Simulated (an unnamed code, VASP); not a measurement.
# ZnSe in VASP and in the unnamed code

```
Zn Se
1.0
     0.00000    2.82035    2.82035
     2.82035    0.00000    2.82035
     2.82035    2.82035    0.00000
Zn Se
1 1
Direct
  0.00000 0.00000 0.00000
  0.25000 0.25000 0.25000
```

Alike in both runs: functional r2SCAN; dispersion rVV10; k mesh 8 × 8 × 8; occupations gaussian, width 0.02 eV; no spin polarisation.

The unnamed code relaxed the structure, and its values are those at the end. VASP's run is a single point on that final structure, the one shown.

|  | VASP | unnamed code |
| --- | --- | --- |
| version | VASP 6.6.1 | unnamed code |
| potentials or method | VASP PAW PBE potentials, release 64 (Zn, Se) | scalar-relativistic, plane waves, PAW |
| plane-wave cutoff (eV) | 550 | 500 |
| valence electrons in the cell | 18 | 28 |

```tsv
	VASP	unnamed code	unnamed code less VASP
gap on the k mesh at the Fermi level (eV)	1.88	1.87	-0.009
least direct gap on the mesh (eV)	1.88	1.87	-0.009
pressure (GPa)	0.2	0.0	-0.22
```

VASP's potentials were made for PBE, not for r2SCAN. VASP's potentials hold 18 valence electrons a cell and the unnamed code's 28, so a difference there can come from the potentials and not from the codes.

Run times:

|  | VASP | unnamed code |
| --- | --- | --- |
| wall time | not given | 9.4 s |
| run on | 1 core | 4 threads |
| processor | Intel Xeon 8259CL | Intel Xeon 6975P-C (Granite Rapids) |
| launch command | `mpirun -np 1 vasp_std > vasp.out` | `dft run input.yaml --threads 4 --pin off --max-ram 12288MiB --backend cpu --events-out ev --progress --plain --runs-dir out` |

Each run was timed once on a shared host, so it is rough. The unnamed code's time covers its whole relaxation, of 4 steps. The unnamed code was a development build. These times show the scale of the cost.
